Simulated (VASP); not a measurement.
In26As27 (a cell with a defect), 53 atoms in the cell. The cell holds a defect, 53 atoms: a = 12.804 Å, b = 12.804 Å, c = 12.804 Å, α = 60.00°, β = 60.00°, γ = 60.00°.  This cell differs from its parent crystal: atoms taken out, then relaxed in part.

```yaml
Program: VASP 6.6.1
Task: single point
Functional: PBE
Potentials_or_basis: VASP PAW PBE potentials, release 64 (In_d, As)
Cutoff: 520 eV
k_mesh: 2 × 2 × 2
Occupations: fermi-dirac, width 0.01 eV
Spin: no spin polarisation
Dipole_correction: no
Charge: -3
Further_INCAR_settings: LREAL = Auto; ALGO = Normal; EDIFF = 1e-06; NBANDS = 268; NELECT = 476.0
```

Potentials or basis: VASP PAW PBE potentials, release 64 (In_d, As).

Run with:

```sh
$ cat potpaw_PBE.64/In_d/POTCAR potpaw_PBE.64/As/POTCAR > POTCAR
$ mpirun -np 1 vasp_std > vasp.out
```

Hardware: 1 × NVIDIA H100 80GB with 1 thread of AMD EPYC 7R13 Processor (Zen 3), on a shared host.

**Question.** Estimate the wall time of this run.

**Answer.** Run time: 2.7 min on 1 × NVIDIA H100 80GB with 1 thread of AMD EPYC 7R13 Processor (Zen 3), with other jobs on the host, peak memory 2.5 GiB. Counts: scf iterations 15, k points 3.
